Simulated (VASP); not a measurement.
# AlInAsP (an interface model) in VASP: single point with PBE

Aim: the single point of AlInAsP (an interface model) with PBE.

All numbers are computed with VASP 6.6.1; they aren't measurements. Logs are shortened: lines on timing, memory, paths and dates and some standing lists are left out, and cuts for length are marked.

**1. The cell of the first run**

The cell holds layers of an interface, 16 atoms: a = 4.050 Å, b = 5.728 Å, c = 16.678 Å, α = 90.00°, β = 90.00°, γ = 90.00°.

**2. Single point, PBE**

INCAR reads:

```
  PREC = Accurate
  ENCUT = 400
  EDIFF = 1E-6
  ISMEAR = 0
  SIGMA = 0.03
  LREAL = False
  LASPH = True
  NELM = 120
  ALGO = Normal
  ISIF = 2
  LWAVE = False
  LCHARG = True
  GGA = PE
  LELF = True
  LVHAR = True
  NBANDS = 66
  GGA_COMPAT = False
```

KPOINTS reads:

```
Automatic mesh
0
Gamma
  6 6 2
```

POSCAR reads:

```
AlInAsP
1.0
    4.0501042477      0.0000000000      0.0000000000
    0.0000000000      5.7277123806      0.0000000000
    0.0000000000      0.0000000000     16.6775828522
Al As In P
4 4 4 4
Direct
    0.0000000000      0.0000000000      0.0000000000
    0.5000000000      0.5000000000      0.1214246113
    0.0000000000      0.0000000000      0.2428492225
    0.5000000000      0.5000000000      0.3642677873
    0.5000000000      0.2500000000      0.0000000000
    0.0000000000      0.7500000000      0.1214246113
    0.5000000000      0.2500000000      0.2428492225
    0.0000000000      0.7500000000      0.3642677873
    0.0000000000      0.0000000000      0.4869054632
    0.5000000000      0.5000000000      0.6170556668
    0.0000000000      0.0000000000      0.7472121205
    0.5000000000      0.5000000000      0.8773623241
    0.5000000000      0.2500000000      0.4869054632
    0.0000000000      0.7500000000      0.6170556668
    0.5000000000      0.2500000000      0.7472121205
    0.0000000000      0.7500000000      0.8773623241
```

Potentials or basis: VASP PAW PBE potentials, release 64 (Al, As, In_d, P).

Started as:

```sh
> cat potpaw_PBE.64/Al/POTCAR potpaw_PBE.64/As/POTCAR potpaw_PBE.64/In_d/POTCAR potpaw_PBE.64/P/POTCAR > POTCAR
> mpirun -np 1 vasp_std > vasp.out
```

OUTCAR:

```text
PREC = Accurate
   ENCUT = 400
   EDIFF = 1E-6
   ISMEAR = 0
   LREAL = False
   LASPH = True
   NELM = 120
   ISIF = 2
   GGA = PE

 ion  position               nearest neighbor table
   1  0.000  0.000  0.000-   5 2.48   5 2.48   6 2.48  16 2.50
   2  0.500  0.500  0.121-   6 2.48   6 2.48   7 2.48   5 2.48
   3  0.000  0.000  0.243-   8 2.48   7 2.48   7 2.48   6 2.48
   4  0.500  0.500  0.364-   7 2.48   8 2.48   8 2.48  13 2.50
   5  0.500  0.250  0.000-   1 2.48   1 2.48   2 2.48  12 2.50
   6  0.000  0.750  0.121-   2 2.48   2 2.48   3 2.48   1 2.48
[... 8 lines left out ...]
  15  0.500  0.250  0.747-  11 2.48  11 2.48  12 2.60  10 2.60
  16  0.000  0.750  0.877-  12 2.48  12 2.48   1 2.50  11 2.60

  LATTYP: Found a simple orthorhombic cell.
 ALAT       =     4.0501042477
 B/A-ratio  =     1.4142135684
 C/A-ratio  =     4.1178156986

  Lattice vectors:

 A1 = (   4.0501042477,   0.0000000000,   0.0000000000)
 A2 = (   0.0000000000,   5.7277123806,   0.0000000000)
 A3 = (   0.0000000000,   0.0000000000,  16.6775828522)

Analysis of symmetry for initial positions (statically):
=====================================================================
 Subroutine PRICEL returns:
 Original cell was already a primitive cell.

 Routine SETGRP: Setting up the symmetry group for a
 simple orthorhombic supercell.

 Subroutine GETGRP returns: Found  4 space group operations
 (whereof  2 operations were pure point group operations)
 out of a pool of  8 trial point group operations.

The static configuration has the point symmetry C_1h.
 The point group associated with its full space group is C_2v.

Analysis of symmetry for dynamics (positions and initial velocities):
=====================================================================
 Subroutine PRICEL returns:
 Original cell was already a primitive cell.

 Routine SETGRP: Setting up the symmetry group for a
 simple orthorhombic supercell.

 Subroutine GETGRP returns: Found  4 space group operations
 (whereof  2 operations were pure point group operations)
 out of a pool of  8 trial point group operations.

The dynamic configuration has the point symmetry C_1h.
 The point group associated with its full space group is C_2v.

 Subroutine INISYM returns: Found  4 space group operations
 (whereof  2 operations are pure point group operations),
 and found     1 'primitive' translations

----------------------------------------------------------------------------------------

                                     Primitive cell

  volume of cell :     386.8838

  direct lattice vectors                    reciprocal lattice vectors
     4.050104248  0.000000000  0.000000000     0.246907225  0.000000000  0.000000000
     0.000000000  5.727712381  0.000000000     0.000000000  0.174589772  0.000000000
     0.000000000  0.000000000 16.677582852     0.000000000  0.000000000  0.059960727

  length of vectors
     4.050104248  5.727712381 16.677582852     0.246907225  0.174589772  0.059960727

  position of ions in fractional coordinates (direct lattice)
     0.000000000  0.000000000  0.000000000
     0.500000000  0.500000000  0.121424611
     0.000000000  0.000000000  0.242849222
     0.500000000  0.500000000  0.364267787
     0.500000000  0.250000000  0.000000000
     0.000000000  0.750000000  0.121424611
[... 8 lines left out ...]
     0.500000000  0.250000000  0.747212121
     0.000000000  0.750000000  0.877362324

  ion indices of the primitive-cell ions
   primitive index   ion index
                 1           1
                 2           2
                 3           3
                 4           4
                 5           5
                 6           6
[... 8 lines left out ...]
                15          15
                16          16

----------------------------------------------------------------------------------------

 KPOINTS: Automatic mesh

Automatic generation of k-mesh.
 Grid dimensions read from file:
 generate k-points for:    6    6    2

 Generating k-lattice:

  Cartesian coordinates                     Fractional coordinates (reciprocal lattice)
     0.041151204  0.000000000  0.000000000     0.166666667  0.000000000  0.000000000
     0.000000000  0.029098295  0.000000000     0.000000000  0.166666667  0.000000000
     0.000000000  0.000000000  0.029980364     0.000000000  0.000000000  0.500000000

  Length of vectors
     0.041151204  0.029098295  0.029980364

  Shift w.r.t. Gamma in fractional coordinates (k-lattice)
     0.000000000  0.000000000  0.000000000

 Subroutine IBZKPT returns following result:
 ===========================================

 Found     32 irreducible k-points:

 Following reciprocal coordinates:
            Coordinates               Weight
  0.000000  0.000000  0.000000      1.000000
  0.166667  0.000000  0.000000      2.000000
  0.333333  0.000000  0.000000      2.000000
  0.500000  0.000000  0.000000      1.000000
  0.000000  0.166667  0.000000      2.000000
  0.166667  0.166667  0.000000      4.000000
[... 16 lines left out ...]
  0.333333  0.166667  0.500000      4.000000
  0.500000  0.166667  0.500000      2.000000
 [... further k-points ...]
   k-points           NKPTS =     32   k-points in BZ     NKDIM =     32   number of bands    NBANDS=     66
   number of dos      NEDOS =    301   number of ions     NIONS =     16
   total plane-waves  NPLWV = 125440
   dimension x,y,z NGX =    28 NGY =   40 NGZ =  112
   dimension x,y,z NGXF=    56 NGYF=   80 NGZF=  224
   ions per type =               4   4   4   4
   NGX,Y,Z   is equivalent  to a cutoff of  11.49, 11.61, 11.16 a.u.
   NGXF,Y,Z  is equivalent  to a cutoff of  22.99, 23.22, 22.33 a.u.
 SYSTEM =  unknown system
   PREC   = accura    normal or accurate (medium, high low for compatibility)
   ISTART =      0    job   : 0-new  1-cont  2-samecut
   ICHARG =      2    charge: 1-file 2-atom 10-const
   ISPIN  =      1    spin polarized calculation?
   LNONCOLLINEAR =      F non collinear calculations
   LSORBIT =      F    spin-orbit coupling
   LASPH  =      T    aspherical Exc in radial PAW
   ENCUT  =  400.0 eV  29.40 Ry    5.42 a.u.   6.60  9.34 27.20*2*pi/ulx,y,z
   NELM   =    120;   NELMIN=  2; NELMDL= -5     # of ELM steps
   EDIFF  = 0.1E-05   stopping-criterion for ELM
   LREAL  =      F    real-space projection
[... 7 lines left out ...]
   TEBEG  =    0.0;   TEEND  =   0.0 temperature during run
   PSTRESS=    0.0 pullay stress
   NELECT =     104.0000    total number of electrons
   NUPDOWN=      -1.0000    fix difference up-down
   EMIN   =  10.00;   EMAX   =-10.00  energy-range for DOS
   EFERMI =   0.00;   METHOD = LEGACY
   ISMEAR =     0;   SIGMA  =   0.03  broadening in eV -4-tet -1-fermi 0-gaus
   EFERMI_NEDOS =   21; number of points for ismear=-14 and -15
   IALGO  =     38    algorithm
   IMIX   =      4    mixing-type and parameters
     AMIX     =   0.40;   BMIX     =  1.00
     AMIX_MAG =   1.60;   BMIX_MAG =  1.00
  volume/ion in A,a.u.               =      24.18       163.18
  Fermi-wavevector in a.u.,A,eV,Ry     =   1.056556  1.996601 15.188322  1.116310
  Thomas-Fermi vector in A             =   2.191796
   LORBIT       =      0    0 simple, 1 ext, 2 COOP (PROOUT), +10 PAW based schemes
   GGA     = PE    functional components
   LHFCALC =     F    Hartree Fock is set to
   AEXX    =    0.0000 exact exchange contribution
   IVDW    =     0    specifies the selected vdW correction
   LEPSILON=     F    determine dielectric tensor
   LRPA    =     F    only Hartree local field effects (RPA)
 non-spin polarized calculation
 Gauss-broadening in eV      SIGMA  =   0.03
  energy-cutoff  :      400.00
  volume of cell :      386.88
 maximum number of plane-waves:      7069
 NGX is ok and might be reduce to    28
   NGX = 13   NGY = 19   NGZ = 55

 number of electron     104.0000005 magnetization

 Free energy of the ion-electron system (eV)
  ---------------------------------------------------
  ext. energy  EPLUGINS =         0.00000000
  ---------------------------------------------------
  free energy    TOTEN  =       -70.68822727 eV

  energy without entropy =      -70.68822727  energy(sigma->0) =      -70.68822727

 E-fermi :   4.7624     XC(G=0):  -9.1263

 val. band max:        4.5756156313   @ k =   0.0000   0.0000   0.5000
 cond. band min:       5.7126448101   @ k =   0.0000   0.0000   0.0000
 fundamental gap:      1.1370291789
 Fermi energy:         4.7624271996

 k-point     1 :       0.0000    0.0000    0.0000
  band No.  band energies     occupation
      1      -9.7621      2.00000
      2      -9.7542      2.00000
      3      -9.7067      2.00000
      4      -9.6782      2.00000
      5      -9.6089      2.00000
      6      -9.6054      2.00000
[... 56 lines left out ...]
     63       8.5890      0.00000
     64       8.6695      0.00000

 k-point     2 :       0.1667    0.0000    0.0000
  band No.  band energies     occupation
      1      -9.7486      2.00000
      2      -9.7433      2.00000
      3      -9.7095      2.00000
      4      -9.6921      2.00000
      5      -9.6454      2.00000
      6      -9.6263      2.00000
[... 56 lines left out ...]
     63       8.4292      0.00000
     64       8.5777      0.00000

 k-point     3 :       0.3333    0.0000    0.0000
  band No.  band energies     occupation
      1      -9.7438      2.00000
      2      -9.7418      2.00000
      3      -9.7223      2.00000
      4      -9.7166      2.00000
      5      -9.6705      2.00000
      6      -9.6530      2.00000
[... 1396 lines left out ...]
     63       8.4718      0.00000
     64       8.6066      0.00000

 k-point    24 :       0.5000    0.1667    0.5000
  band No.  band energies     occupation
      1      -9.7545      2.00000
      2      -9.7526      2.00000
      3      -9.7264      2.00000
      4      -9.7254      2.00000
      5      -9.6658      2.00000
      6      -9.6639      2.00000
[... 56 lines left out ...]
     63       7.8692      0.00000
     64       7.8696      0.00000

 [... further k-points ...]

 [bands above 64 left out]

------------------------ aborting loop because EDIFF is reached ----------------------------------------

  FORCE on cell =-STRESS in cart. coord.  units (eV):
  Direction    XX          YY          ZZ          XY          YZ          ZX
  --------------------------------------------------------------------------------------
  -------------------------------------------------------------------------------------
  Total       10.6660122      6.8654543      0.6068593      0.0000000      0.0000000      0.0000000
  in kB       44.1704828     28.4314727      2.5131481      0.0000000      0.0000000      0.0000000
  external PRESSURE =      25.0383679 kB  Pullay stress =       0.0000000 kB

 VOLUME and BASIS-vectors are now :
 -----------------------------------------------------------------------------
  energy-cutoff  :      400.00
  volume of cell :      386.88
      direct lattice vectors                 reciprocal lattice vectors
     4.050104248  0.000000000  0.000000000     0.246907225  0.000000000  0.000000000
     0.000000000  5.727712381  0.000000000     0.000000000  0.174589772  0.000000000
     0.000000000  0.000000000 16.677582852     0.000000000  0.000000000  0.059960727

 POSITION                                       TOTAL-FORCE (eV/Angst)
 -----------------------------------------------------------------------------------
      0.00000      0.00000      0.00000         0.000000     -0.373323     -0.554653
      2.02505      2.86386      2.02507         0.000000      0.012619      0.007156
      0.00000      0.00000      4.05014         0.000000      0.012619     -0.007156
      2.02505      2.86386      6.07511         0.000000     -0.373323      0.554653
      2.02505      1.43193      0.00000         0.000000     -0.908101      1.052913
      0.00000      4.29578      2.02507         0.000000     -0.046429     -0.028692
[... 8 lines left out ...]
      2.02505      1.43193     12.46169         0.000000      0.686480     -0.056762
      0.00000      4.29578     14.63228         0.000000      1.167802      0.396678
 -----------------------------------------------------------------------------------
    total drift:                                0.000000     -0.000883     -0.007153

  FREE ENERGIE OF THE ION-ELECTRON SYSTEM (eV)
  ---------------------------------------------------
  free  energy   TOTEN  =       -70.6882272703 eV

  energy  without entropy=      -70.6882272703  energy(sigma->0) =      -70.68822727
```

It took 23 min on 1 thread of Intel Xeon 8259CL, shared host; peak memory 0.65 GiB.

What came out:

```
Free energy            : -70.6882 eV
Pressure               : 2.5 GPa
Largest force          : 1.390 eV/Å
Band gap on the k mesh : 1.14 eV
```

Forces on the atoms (eV/Å):
```
Al   0.000 -0.373 -0.555
Al   0.000  0.013  0.007
Al   0.000  0.013 -0.007
Al   0.000 -0.373  0.555
As   0.000 -0.908  1.053
As   0.000 -0.046 -0.029
As   0.000 -0.046  0.029
As   0.000 -0.908 -1.053
In   0.000  0.085  1.090
In   0.000 -0.624  0.009
In   0.000 -0.624 -0.009
In   0.000  0.085 -1.090
P    0.000  1.168 -0.397
P    0.000  0.686  0.057
P    0.000  0.686 -0.057
P    0.000  1.168  0.397
```

Caveat: spin-orbit coupling is left out, which moves the levels of the heavy elements.
